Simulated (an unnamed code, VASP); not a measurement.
## Ca in VASP and in the unnamed code

The input INCAR:

```
SYSTEM = Ca
  PREC = Accurate
  ENCUT = 500
  EDIFF = 1E-6
  ISMEAR = 0
  SIGMA = 0.05
  LREAL = .FALSE.
  LASPH = .TRUE.
  NELM = 120
  ALGO = Normal
  ISIF = 2
  LWAVE = .FALSE.
  LCHARG = .FALSE.
  GGA = PE
  NBANDS = 11
  GGA_COMPAT = .FALSE.
```

The input KPOINTS:

```
Automatic mesh
0
G
  14 14 14
  0 0 0
```

File POSCAR:

```
Ca
1.0
   -2.2114683294      2.2114683294      2.2114683294
    2.2114683294     -2.2114683294      2.2114683294
    2.2114683294      2.2114683294     -2.2114683294
Ca
1
Direct
    0.0000000000      0.0000000000      0.0000000000
```

Input for the unnamed code:

```yaml
crystal:
  lattice:
    - [-2.2114683294, 2.2114683294, 2.2114683294]
    - [2.2114683294, -2.2114683294, 2.2114683294]
    - [2.2114683294, 2.2114683294, -2.2114683294]
  atoms:
    - { symbol: Ca, position: [0.0, 0.0, 0.0] }
basis:
  ecutwfc: 420
  ecutrho_ratio: 4
kpoints:
  mp_grid: { grid: [14, 14, 14] }
hamiltonian:
  xc: pbe
scf:
  occupations: { method: gaussian, width: 0.05 }
output:
  forces: true
  stress: true
  eigenvalues: true
```

Alike in both runs: task single point; functional PBE; k mesh 14 × 14 × 14; occupations gaussian, width 0.05 eV; no spin polarisation.

|  | VASP | unnamed code |
| --- | --- | --- |
| version | VASP 6.6.1 | unnamed code |
| potentials or method | VASP PAW PBE potentials, release 64 (Ca_sv) | scalar-relativistic, plane waves, PAW |
| plane-wave cutoff (eV) | 500 | 420 |
| valence electrons in the cell | 10 | 10 |

|  | VASP | unnamed code | unnamed code less VASP |
| --- | --- | --- | --- |
| gap on the k mesh at the Fermi level (eV) | none | none | - |
| pressure (GPa) | -0.4 | -0.4 | -0.01 |

A gap of «none» marks a metal or a gap that the smearing closes. With one functional, cell and mesh, what is left measures potentials, basis and numerics.
